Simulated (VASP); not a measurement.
A run of VASP 6.6.1 is set up as follows.

The input POSCAR:

```
TeWO
1.0
    3.1729585529      0.0000000000      0.0000000000
   -1.5864792765      2.7341233984      0.0000000000
    0.0000000000      0.0000000000     30.6454919224
W O Te
1 1 1
Direct
    0.3331358366      0.6662716733      0.3033933173
    0.6668351880      0.3336703761      0.3382085573
    0.6666956420      0.3333912840      0.2394412513
```

Contents of INCAR.step1:

```
SYSTEM = TeWO
ALGO = Normal
DIPOL = 0.5 0.5 0.294
EDIFF = 1E-4
ENCUT = 520
GGA = PE
IDIPOL = 3
ISMEAR = 0
LASPH = .True.
LCHARG = .False.
LDIPOL = .True.
LREAL = .False.
LWAVE = .True.
NBANDS = 20
NELM = 60
PREC = Accurate
SIGMA = 0.01
```

The input INCAR.step2:

```
SYSTEM = TeWO
ALGO = Normal
DIPOL = 0.5 0.5 0.294
EDIFF = 1E-6
ENCUT = 520
IDIPOL = 3
ISIF = 2
ISMEAR = 0
ISTART = 1
LASPH = .True.
LCHARG = .False.
LDIPOL = .True.
LMIXTAU = .True.
LREAL = .False.
LWAVE = .False.
METAGGA = R2SCAN
NBANDS = 20
NELM = 60
PREC = Accurate
SIGMA = 0.01
```

KPOINTS

```
k-points
0
Gamma
  12 12 1
  0 0 0
```

Potentials or basis: VASP PAW PBE potentials, release 64 (W_sv, O, Te).

Run with:

```bash
$ cat potpaw_PBE.64/W_sv/POTCAR potpaw_PBE.64/O/POTCAR potpaw_PBE.64/Te/POTCAR > POTCAR
$ cp INCAR.step1 INCAR
$ mpirun -np 1 vasp_std > vasp.out
$ cp INCAR.step2 INCAR
$ mpirun -np 1 vasp_std > vasp.out
```

What does it give for the largest force?

0.132 eV/Å.

Estimate the band gap on the k mesh.

0.86 eV (least direct gap 1.85 eV).

Forces in eV/Å, atoms in the order of the input:
```
W    0.000 -0.002 -0.101
O    0.000  0.002  0.132
Te   0.000  0.000 -0.031
```

Caveat: the cell differs from its parent crystal (uniaxial y strain -0.5%); the PAW data sets were made with another functional, which shifts forces and pressure a little; spin-orbit coupling is left out, which moves the levels of the heavy elements.

Cost: the r2SCAN single point behind this (3 atoms in its input) took 15 min of wall time on one MPI rank of AMD EPYC 9R45 (Zen 5). The host was shared with other jobs, which can slow a run.
